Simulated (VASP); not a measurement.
Crystal: SiSe3.

```xyz
12
Lattice="9.5176 0.0000 0.0000 -4.7588 8.2425 0.0000 0.0000 0.0000 4.8846" Properties=species:S:1:pos:R:3 pbc="T T T"
Si    4.7588    0.0000    0.0000
Si    2.3794    4.1212    0.0000
Si   -2.3794    4.1212    0.0000
Se    4.7588    0.0000    2.4423
Se    1.1897    6.1819    0.0000
Se    3.5691    2.0606    0.0000
Se   -1.1897    6.1819    0.0000
Se    5.9485    2.0606    0.0000
Se    2.3794    4.1212    2.4423
Se    0.0000    4.1212    0.0000
Se    4.7588    4.1212    0.0000
Se   -2.3794    4.1212    2.4423
```

The cell was generated, and may not be a known phase.

```yaml
Program: VASP 6.6.1
Task: relaxation of cell and atoms
Functional: PBE
Potentials_or_basis: VASP PAW PBE potentials, release 64 (Si, Se)
Cutoff: 600 eV
k_mesh: 3 × 3 × 4
Occupations: gaussian, width 0.1 eV
Spin: no spin polarisation
```

At the start: pressure 10.8 GPa; volume 31.93 Å³/atom.

Question: Where does the relaxation end?

Answer: Over 12 steps the energy falls by 290.4 meV/atom and the volume is 38.96 Å³/atom (+22.0 %); space group P6/mmm (No. 191, to 0.1 Å) before and after.

Step by step:
```tsv
step	energy change (eV)	largest force (eV/Å)	pressure (GPa)	volume (Å³)
1	0.0000	3.8897	10.83	383.19
2	-1.8362	1.0994	-3.79	513.30
3	-3.3367	0.2686	-0.19	447.81
4	-3.3383	0.2336	-0.06	446.47
5	-3.3381	0.1985	0.06	445.15
6	-3.3698	0.2292	0.19	445.24
7	-3.3923	0.2630	0.46	445.30
8	-3.4151	0.2526	0.38	448.63
9	-3.4652	0.1684	0.17	458.71
10	-3.4576	0.1492	-0.06	479.22
11	-3.4811	0.0424	0.05	467.58
12	-3.4852	0.0060	0.01	467.55
```

Final structure:
```
CELL_PARAMETERS angstrom
10.54686 0.00000 0.00000
-5.27343 9.13384 0.00000
0.00000 0.00000 4.85342
ATOMIC_POSITIONS crystal
Si 0.50000 0.00000 0.00000
Si 0.50000 0.50000 0.00000
Si 0.00000 0.50000 0.00000
Se 0.50000 0.00000 0.50000
Se 0.50114 0.75057 0.00000
Se 0.49886 0.24943 0.00000
Se 0.24943 0.75057 0.00000
Se 0.75057 0.24943 0.00000
Se 0.50000 0.50000 0.50000
Se 0.24943 0.49886 0.00000
Se 0.75057 0.50114 0.00000
Se 0.00000 0.50000 0.50000
```

Caveat: the volume moved by over 15 % at a fixed basis, so the end points are rough.

The PBE cell relaxation behind this (12 atoms in its input) took 41 min on one MPI rank of Intel Xeon Platinum 8488C (Sapphire Rapids). Launch command: `mpirun -np 1 vasp_std > vasp.out`. The host was shared, so the time is rough.
